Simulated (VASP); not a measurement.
Input of a VASP 6.6.1 run:

File INCAR:

```
SYSTEM = BaFeO3
  ALGO = Normal
  EDIFF = 1E-6
  ENCUT = 600
  GGA_COMPAT = .FALSE.
  ISIF = 2
  ISMEAR = 0
  ISPIN = 2
  LASPH = .TRUE.
  LCHARG = .FALSE.
  LDAU = .TRUE.
  LDAUJ = 0 0 0
  LDAUL = -1 2 -1
  LDAUPRINT = 1
  LDAUTYPE = 2
  LDAUU = 0 3 0
  LMAXMIX = 4
  LORBIT = 11
  LREAL = .FALSE.
  LWAVE = .FALSE.
  MAGMOM = 0.01 3.41 0.08 0.08 0.08
  NBANDS = 30
  NELM = 200
  PREC = Accurate
  SIGMA = 0.05
```

File KPOINTS:

```
k-points
0
G
  5 5 5
  0 0 0
```

File POSCAR:

```
BaFeO3
1.0
    4.0199998300      0.0000000000      0.0000000000
    0.0000000000      4.0199998300      0.0000000000
    0.0000000000      0.0000000000      4.0199998300
Ba Fe O
1 1 3
Direct
    0.0000000000      0.0000000000      0.0000000000
    0.5000000000      0.5000000000      0.5000000000
    0.5000000000      0.5000000000      0.0000000000
    0.0000000000      0.5000000000      0.5000000000
    0.5000000000      0.0000000000      0.5000000000
```

Potentials or basis: VASP PAW LDA potentials, release 64 (Ba_sv, Fe, O).

Run with:

```bash
$ cat potpaw_LDA.64/Ba_sv/POTCAR potpaw_LDA.64/Fe/POTCAR potpaw_LDA.64/O/POTCAR > POTCAR
$ mpirun -np 1 vasp_std > vasp.out
```

Task: Estimate the site moments.

Result: Ba +0.01; Fe +3.63; O +0.09 μB.

Task: Predict the net moment.

Result: 4.05 μB per cell.

Eigenvalues of the final occupation matrices:
```
    site  spin  trace               eigenvalues
site 2 d     1   4.73  0.90 0.90 0.98 0.98 0.98
site 2 d     2   1.14  0.18 0.18 0.18 0.30 0.30
```

Caveat: the cell stands under tension; spin-orbit coupling is left out, which moves the levels of the heavy elements; a cell with one magnetic atom can't hold antiferromagnetic order, which such compounds often take. The state reached can hang on the start; a lower one may exist.

Run time: the LDA+U single point behind this (5 atoms in its input) took 33 s of wall time on one MPI rank of Intel Xeon 8481C. The host was shared, so the time is rough.
